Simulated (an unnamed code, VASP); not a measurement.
## Lu3Si: VASP beside the unnamed code

```
CELL_PARAMETERS angstrom
4.54142 0.00000 0.00000
0.00000 4.54142 0.00000
0.00000 0.00000 4.54142
ATOMIC_POSITIONS crystal
Lu 0.00000 0.50000 0.50000
Lu 0.50000 0.00000 0.50000
Lu 0.50000 0.50000 0.00000
Si 0.00000 0.00000 0.04404
```

Alike in both runs: task single point; functional PBEsol; k mesh 5 × 5 × 5; no spin polarisation.

|  | VASP | unnamed code |
| --- | --- | --- |
| version | VASP 6.6.1 | unnamed code |
| potentials or method | VASP PAW PBE potentials, release 64 (Lu, Si), cutoff 520 eV | plane waves, PAW |
| occupations | fermi-dirac, width 0.1 eV | fermi-dirac |
| valence electrons in the cell | 79 | 79 |

```csv
,VASP,unnamed code,unnamed code less VASP
rms of the force components (eV/Å),0.173,0.171,-0.0025
```

VASP's potentials were made for PBE, not for PBEsol. Atom by atom the forces differ by 0.003 eV/Å (rms over components).

Neither program's run includes spin-orbit coupling.

Run times:

|  | VASP | unnamed code |
| --- | --- | --- |
| wall time | not given | 7.9 s |
| run on | 1 core | 1 thread |
| processor | AMD EPYC 7571 | Arm Neoverse V2 |
| launch command | `mpirun -np 1 vasp_std > vasp.out` | not recorded |

Each run was timed once on a shared host, so it is rough. A run may also have computed things that aren't shown. The unnamed code was a development build. These times show the scale of the cost.
